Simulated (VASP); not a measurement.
A run of VASP 6.6.1 is set up as follows.

The input INCAR:

```
SYSTEM = BP
PREC = Accurate
ENCUT = 420
EDIFF = 1E-8
ISMEAR = 0
SIGMA = 0.01
LREAL = .False.
LASPH = .True.
NELM = 120
ALGO = Normal
ISIF = 2
LWAVE = .False.
LCHARG = .False.
GGA = PS
LEPSILON = .True.
GGA_COMPAT = .False.
```

KPOINTS

```
regular mesh
0
Gamma
  8 8 8
  0 0 0
```

Contents of POSCAR:

```
BP
1.0
    0.0000000000      2.2690000000      2.2690000000
    2.2690000000      0.0000000000      2.2690000000
    2.2690000000      2.2690000000      0.0000000000
B P
1 1
Direct
    0.0000000000      0.0000000000      0.0000000000
    0.7500000000      0.7500000000      0.7500000000
```

Potentials or basis: VASP PAW PBE potentials, release 64 (B, P).

The run is started by

```bash
$ cat potpaw_PBE.64/B/POTCAR potpaw_PBE.64/P/POTCAR > POTCAR
$ mpirun -np 1 vasp_std > vasp.out
```

Estimate the electronic dielectric tensor (diagonal).

9.69.

Predict the Born charges (mean of the diagonal).

B -0.50; P +0.50 e.

Predict the band gap on the k mesh.

1.16 eV (least direct gap 3.36 eV).

Born effective charge tensors (e):
atom 1, B
```
-0.50  0.00  0.00
 0.00 -0.50  0.00
 0.00  0.00 -0.50
```
atom 2, P
```
0.50 0.00 0.00
0.00 0.50 0.00
0.00 0.00 0.50
```

 Expect the measured gap to be larger: semilocal functionals such as PBEsol lack the derivative discontinuity.

Cost: the VASP run behind this (2 atoms in its input) took 4.2 min on one MPI rank of AMD EPYC 7R43 (Zen 3). The host was shared with other jobs, which can slow a run.
